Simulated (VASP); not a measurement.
# Zr (P6/mmm) in VASP: single point with r2SCAN

Aim: the single point of Zr with r2SCAN.

Everything below comes from runs of VASP 6.6.1. Logs are shortened: lines on timing, memory, paths and dates and some standing lists are left out, and cuts for length are marked.

**1. The cell of the first run**

It takes space group P6/mmm (No. 191, hexagonal). The conventional cell has a = 5.240 Å, b = 5.240 Å, c = 2.688 Å, α = 90.00°, β = 90.00°, γ = 120.00°. Within 3.5 Å of Zr (site symmetry -6m2) lie 5 Zr at 2.69 to 3.03 Å.

This isn't the form of Zr at room conditions, which is hcp.

**2. Single point, r2SCAN**

POSCAR

```
Zr
1.0
    5.2395966066      0.0000000000      0.0000000000
   -2.6197983033      4.5376237669      0.0000000000
    0.0000000000      0.0000000000      5.3761436365
Zr
4
Direct
    0.6666666667      0.3333333333      0.0000000000
    0.3333333333      0.6666666667      0.5000000000
    0.6666666667      0.3333333333      0.5000000000
    0.3333333333      0.6666666667      1.0000000000
```

INCAR.step1

```
SYSTEM = Zr
ALGO = Normal ; EDIFF = 1E-4
ENCUT = 520 ; GGA = PE
ISMEAR = 0 ; LASPH = .TRUE.
LCHARG = .FALSE. ; LREAL = .FALSE.
LWAVE = .TRUE. ; NBANDS = 32
NELM = 100 ; PREC = Accurate
SIGMA = 0.1
```

INCAR.step2

```
SYSTEM = Zr
ALGO = Normal ; EDIFF = 1E-6
ENCUT = 520 ; ISIF = 2
ISMEAR = 0 ; ISTART = 1
LASPH = .TRUE. ; LCHARG = .TRUE.
LELF = .TRUE. ; LMIXTAU = .TRUE.
LREAL = .FALSE. ; LVHAR = .TRUE.
LWAVE = .FALSE. ; METAGGA = R2SCAN
NBANDS = 32 ; NELM = 100
PREC = Accurate ; SIGMA = 0.1
```

KPOINTS

```
k-points
0
G
  12 12 8
  0 0 0
```

Potentials or basis: VASP PAW PBE potentials, release 64 (Zr_sv).

Command:

```console
cat potpaw_PBE.64/Zr_sv/POTCAR > POTCAR
cp INCAR.step1 INCAR
mpirun -np 1 vasp_std > vasp.out
cp INCAR.step2 INCAR
mpirun -np 1 vasp_std > vasp.out
```

OUTCAR:

```text
SYSTEM = Zr
   EDIFF = 1E-6
   ENCUT = 520
   ISIF = 2
   ISMEAR = 0
   ISTART = 1
   LASPH = .TRUE.
   LREAL = .FALSE.
   METAGGA = R2SCAN
   NELM = 100
   PREC = Accurate

 ion  position               nearest neighbor table
   1  0.667  0.333  0.000-   3 2.69   3 2.69   4 3.03   4 3.03   4 3.03
   2  0.333  0.667  0.500-   4 2.69   4 2.69   3 3.03   3 3.03   3 3.03
   3  0.667  0.333  0.500-   1 2.69   1 2.69   2 3.03   2 3.03   2 3.03
   4  0.333  0.667  0.000-   2 2.69   2 2.69   1 3.03   1 3.03   1 3.03

  LATTYP: Found a hexagonal cell.
 ALAT       =     5.2395966066
 C/A-ratio  =     1.0260605997

  Lattice vectors:

 A1 = (   5.2395966066,   0.0000000000,   0.0000000000)
 A2 = (  -2.6197983033,   4.5376237669,   0.0000000000)
 A3 = (   0.0000000000,   0.0000000000,   5.3761436365)

Analysis of symmetry for initial positions (statically):
=====================================================================
 Subroutine PRICEL returns following result:

  LATTYP: Found a hexagonal cell.
 ALAT       =     5.2395966066
 C/A-ratio  =     0.5130302999

  Lattice vectors:

 A1 = (   5.2395966066,   0.0000000000,   0.0000000000)
 A2 = (  -2.6197983033,   4.5376237669,   0.0000000000)
 A3 = (   0.0000000000,   0.0000000000,   2.6880718183)

   2 primitive cells build up your supercell.

 Routine SETGRP: Setting up the symmetry group for a
 hexagonal supercell.

 Subroutine GETGRP returns: Found 24 space group operations
 (whereof 24 operations were pure point group operations)
 out of a pool of 24 trial point group operations.

The static configuration has the point symmetry D_6h.

Analysis of symmetry for dynamics (positions and initial velocities):
=====================================================================
 Subroutine PRICEL returns following result:

  LATTYP: Found a hexagonal cell.
 ALAT       =     5.2395966066
 C/A-ratio  =     0.5130302999

  Lattice vectors:

 A1 = (   5.2395966066,   0.0000000000,   0.0000000000)
 A2 = (  -2.6197983033,   4.5376237669,   0.0000000000)
 A3 = (   0.0000000000,   0.0000000000,   2.6880718183)

   2 primitive cells build up your supercell.

 Routine SETGRP: Setting up the symmetry group for a
[... 99 lines left out ...]
   ICHARG =      0    charge: 1-file 2-atom 10-const
   ISPIN  =      1    spin polarized calculation?
   LNONCOLLINEAR =      F non collinear calculations
   LSORBIT =      F    spin-orbit coupling
   LASPH  =      T    aspherical Exc in radial PAW
   ENCUT  =  520.0 eV  38.22 Ry    6.18 a.u.   9.74  9.74 10.00*2*pi/ulx,y,z
   NELM   =    100;   NELMIN=  2; NELMDL=  0     # of ELM steps
   EDIFF  = 0.1E-05   stopping-criterion for ELM
   LREAL  =      F    real-space projection
   EDIFFG = 0.1E-04   stopping-criterion for IOM
   NSW    =      0    number of steps for IOM
   IBRION =     -1    ionic relax: 0-MD 1-quasi-New 2-CG
   NFREE  =      0    steps in history (QN), initial steepest desc. (CG)
   ISIF   =      2    stress and relaxation
   ISYM   =      2    0-nonsym 1-usesym 2-fastsym
   POTIM  = 0.5000    time-step for ionic-motion
   TEBEG  =    0.0;   TEEND  =   0.0 temperature during run
   PSTRESS=    0.0 pullay stress
   NELECT =      48.0000    total number of electrons
   NUPDOWN=      -1.0000    fix difference up-down
   EMIN   =  10.00;   EMAX   =-10.00  energy-range for DOS
   EFERMI =   0.00;   METHOD = LEGACY
   ISMEAR =     0;   SIGMA  =   0.10  broadening in eV -4-tet -1-fermi 0-gaus
   EFERMI_NEDOS =   21; number of points for ismear=-14 and -15
   IALGO  =     38    algorithm
   IMIX   =      4    mixing-type and parameters
     AMIX     =   0.40;   BMIX     =  1.00
     AMIX_MAG =   1.60;   BMIX_MAG =  1.00
  volume/ion in A,a.u.               =      31.95       215.64
  Fermi-wavevector in a.u.,A,eV,Ry     =   1.181108  2.231970 18.980338  1.395015
  Thomas-Fermi vector in A             =   2.317387
   LORBIT       =      0    0 simple, 1 ext, 2 COOP (PROOUT), +10 PAW based schemes
   METAGGA = R2SCAN    functional components
   LHFCALC =     F    Hartree Fock is set to
   AEXX    =    0.0000 exact exchange contribution
   IVDW    =     0    specifies the selected vdW correction
   LEPSILON=     F    determine dielectric tensor
   LRPA    =     F    only Hartree local field effects (RPA)
 non-spin polarized calculation
 Gauss-broadening in eV      SIGMA  =   0.10
  energy-cutoff  :      520.00
  volume of cell :      127.82
 maximum number of plane-waves:      3460
 NGX is ok and might be reduce to    40

 number of electron      47.9999998 magnetization

 Free energy of the ion-electron system (eV)
  ---------------------------------------------------
  ext. energy  EPLUGINS =         0.00000000
  ---------------------------------------------------
  free energy    TOTEN  =       -84.49784013 eV

  energy without entropy =      -84.47547121  energy(sigma->0) =      -84.48665567

 E-fermi :   5.2899     XC(G=0):  -9.9337

 val. band max:        5.2748466083   @ k =   0.4167   0.0000   0.2500
 cond. band min:       5.2953855131   @ k =   0.0833   0.0833   0.0000
 fundamental gap:      0.0205389048
 Fermi energy:         5.2899481940

 k-point     1 :       0.0000    0.0000    0.0000
  band No.  band energies     occupation
      1     -45.2089      2.00000
      2     -45.0572      2.00000
      3     -44.8678      2.00000
      4     -44.7265      2.00000
      5     -23.5840      2.00000
      6     -23.3793      2.00000
[... 829 lines left out ...]
     31       8.5042      0.00000
     32       8.8767      0.00000

 [... further k-points ...]

------------------------ aborting loop because EDIFF is reached ----------------------------------------

  FORCE on cell =-STRESS in cart. coord.  units (eV):
  Direction    XX          YY          ZZ          XY          YZ          ZX
  --------------------------------------------------------------------------------------
  -------------------------------------------------------------------------------------
  Total        0.0167008      0.0167008      0.1334453      0.0000000     -0.0000000      0.0000000
  in kB        0.2093392      0.2093392      1.6726948      0.0000000     -0.0000000      0.0000000
  external PRESSURE =       0.6971244 kB  Pullay stress =       0.0000000 kB

 VOLUME and BASIS-vectors are now :
 -----------------------------------------------------------------------------
  energy-cutoff  :      520.00
  volume of cell :      127.82
      direct lattice vectors                 reciprocal lattice vectors
     5.239596607  0.000000000  0.000000000     0.190854387  0.110189832  0.000000000
    -2.619798303  4.537623767  0.000000000     0.000000000  0.220379664  0.000000000
     0.000000000  0.000000000  5.376143637     0.000000000  0.000000000  0.186006935

 POSITION                                       TOTAL-FORCE (eV/Angst)
 -----------------------------------------------------------------------------------
      2.61980      1.51254      0.00000        -0.000000      0.000000     -0.000000
     -0.00000      3.02508      2.68807         0.000000     -0.000000     -0.000000
      2.61980      1.51254      2.68807        -0.000000      0.000000      0.000000
     -0.00000      3.02508      0.00000         0.000000     -0.000000      0.000000
 -----------------------------------------------------------------------------------
    total drift:                                0.000000     -0.000000     -0.000000

  FREE ENERGIE OF THE ION-ELECTRON SYSTEM (eV)
  ---------------------------------------------------
  free  energy   TOTEN  =       -84.4978401329 eV

  energy  without entropy=      -84.4754712063  energy(sigma->0) =      -84.48665567
```

OUTCAR.step1:

```text
SYSTEM = Zr
   EDIFF = 1E-4
   ENCUT = 520
   GGA = PE
   ISMEAR = 0
   LASPH = .TRUE.
   LREAL = .FALSE.
   NELM = 100
[... 1086 lines left out ...]
     -0.00000      3.02508      2.68807        -0.000000      0.000000      0.000000
      2.61980      1.51254      2.68807         0.000000     -0.000000     -0.000000
     -0.00000      3.02508      0.00000         0.000000      0.000000     -0.000000
 -----------------------------------------------------------------------------------
    total drift:                                0.000000     -0.000000     -0.000000

  FREE ENERGIE OF THE ION-ELECTRON SYSTEM (eV)
  ---------------------------------------------------
  free  energy   TOTEN  =       -27.8927465201 eV

  energy  without entropy=      -27.8697339544  energy(sigma->0) =      -27.88124024
```

OSZICAR.step1:

```text
N       E                     dE             d eps       ncg     rms          rms(c)
DAV:   1     0.501456638426E+03    0.50146E+03   -0.25081E+04  6184   0.144E+03
DAV:   2     0.145136107107E+02   -0.48694E+03   -0.47377E+03  6896   0.430E+02
DAV:   3    -0.257744658544E+02   -0.40288E+02   -0.37804E+02 10568   0.859E+01
DAV:   4    -0.286258527577E+02   -0.28514E+01   -0.28177E+01  9200   0.230E+01
DAV:   5    -0.287623278650E+02   -0.13648E+00   -0.13643E+00  9024   0.389E+00    0.181E+01
DAV:   6    -0.280171441571E+02    0.74518E+00   -0.11560E+00  7288   0.680E+00    0.787E+00
DAV:   7    -0.278869729406E+02    0.13017E+00   -0.80423E-01  8888   0.503E+00    0.143E+00
DAV:   8    -0.278934090842E+02   -0.64361E-02   -0.10104E-01  8392   0.183E+00    0.285E-01
DAV:   9    -0.278927012861E+02    0.70780E-03   -0.49867E-03  8232   0.390E-01    0.118E-01
DAV:  10    -0.278927465201E+02   -0.45234E-04   -0.36519E-04  6592   0.125E-01
   1 F= -.27892747E+02 E0= -.27881240E+02  d E =-.230126E-01
```

Run time: 15 min. Hardware: 1 thread of AMD EPYC 9R45 (Zen 5), shared host; peak memory 0.41 GiB.

What came out:

* Free energy: -84.4978 eV
* Pressure: 0.1 GPa
* Band gap on the k mesh: zero (bands 24 and 25 overlap by 1.09 eV)

Stress tensor (GPa, compression positive):
```
0.02 0.00 0.00
0.00 0.02 0.00
0.00 0.00 0.17
```

Caveat: the PAW data sets were made with another functional, which shifts forces and pressure a little.

The gap in the log of VASP goes by the Fermi energy; the results here count the filled bands.